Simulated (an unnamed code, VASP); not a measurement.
**Ga2SbP: VASP beside the unnamed code**

POSCAR

```
Ga2SbP
1.0
    4.0926218737      0.0000000000      0.0000000000
    0.0000000000      4.0926218737      0.0000000000
    0.0000000000      0.0000000000      5.8034925800
P Ga Sb
1 2 1
Direct
    0.0000000000      0.0000000000      0.0000000000
    0.0000000000      0.5000000000      0.7759653733
    0.5000000000      0.0000000000      0.2240346267
    0.5000000000      0.5000000000      0.5000000000
```

INCAR.step1

```
PREC = Accurate
ENCUT = 520
ISMEAR = -1
SIGMA = 0.02
LREAL = False
LASPH = True
NELM = 60
NBANDS = 26
GGA = PE
ALGO = Normal
EDIFF = 1E-4
LWAVE = True
LCHARG = False
```

File INCAR.step2:

```
PREC = Accurate
ENCUT = 520
EDIFF = 1E-6
ISMEAR = -1
SIGMA = 0.02
LREAL = False
LASPH = True
NELM = 60
ALGO = Normal
ISIF = 2
LWAVE = False
LCHARG = False
METAGGA = R2SCAN
LMIXTAU = True
NBANDS = 26
ISTART = 1
```

KPOINTS

```
Automatic mesh
0
Gamma
  6 6 4
```

Input for the unnamed code:

```yaml
crystal:
  lattice:
    - [4.0926218737, 0.0, 0.0]
    - [0.0, 4.0926218737, 0.0]
    - [0.0, 0.0, 5.80349258]
  atoms:
    - { symbol: P, position: [0.0, 0.0, 0.0] }
    - { symbol: Ga, position: [0.0, 0.5, 0.7759653733] }
    - { symbol: Sb, position: [0.5, 0.5, 0.5] }
    - { symbol: Ga, position: [0.5, 0.0, 0.2240346267] }
kpoints:
  mp_grid: { grid: [6, 6, 4] }
  band_path:
    path:
      - [0.0, 0.0, 0.0]
      - [0.0, 0.5, 0.0]
      - [0.5, 0.5, 0.0]
      - [0.0, 0.0, 0.5]
      - [0.0, 0.5, 0.5]
      - [0.5, 0.5, 0.5]
    npoints: 1
hamiltonian:
  xc: r2scan
scf:
  occupations: { method: fermi_dirac, width: 0.02 }
  n_extra_bands: 5
output:
  forces: true
  stress: true
  eigenvalues: true
```

Alike in both runs: task single point; functional r2SCAN; k mesh 6 × 6 × 4; occupations fermi-dirac, width 0.02 eV; no spin polarisation.

|  | VASP | unnamed code |
| --- | --- | --- |
| version | VASP 6.6.1 | unnamed code |
| potentials or method | VASP PAW PBE potentials, release 64 (P, Ga_d, Sb) | plane waves, PAW |
| plane-wave cutoff (eV) | 520 | 500 |
| valence electrons in the cell | 36 | 46 |

The unnamed code gave:

* pressure (GPa): 0.0
* rms of the force components (eV/Å): 0.000

**Question.** Which values does VASP return?

**Answer.** Pressure (GPa): 0.1; rms of the force components (eV/Å): 0.006.

VASP's potentials were made for PBE, not for r2SCAN. VASP's potentials hold 36 valence electrons a cell and the unnamed code's 46, so a difference there can come from the potentials and not from the codes.

Spin-orbit coupling is off throughout.

Run times:

- unnamed code: 11 s of wall time on 2 threads of an Arm Neoverse V2, started by `dft run input.yaml --threads 2 --pin off --max-ram 2764MiB --backend cpu --events-out ev --progress --plain --runs-dir out`.

Each time is that of a single run on a shared host, so it is rough. A time includes anything else that the run computed. The unnamed code was a development build. These times show the scale of the cost.
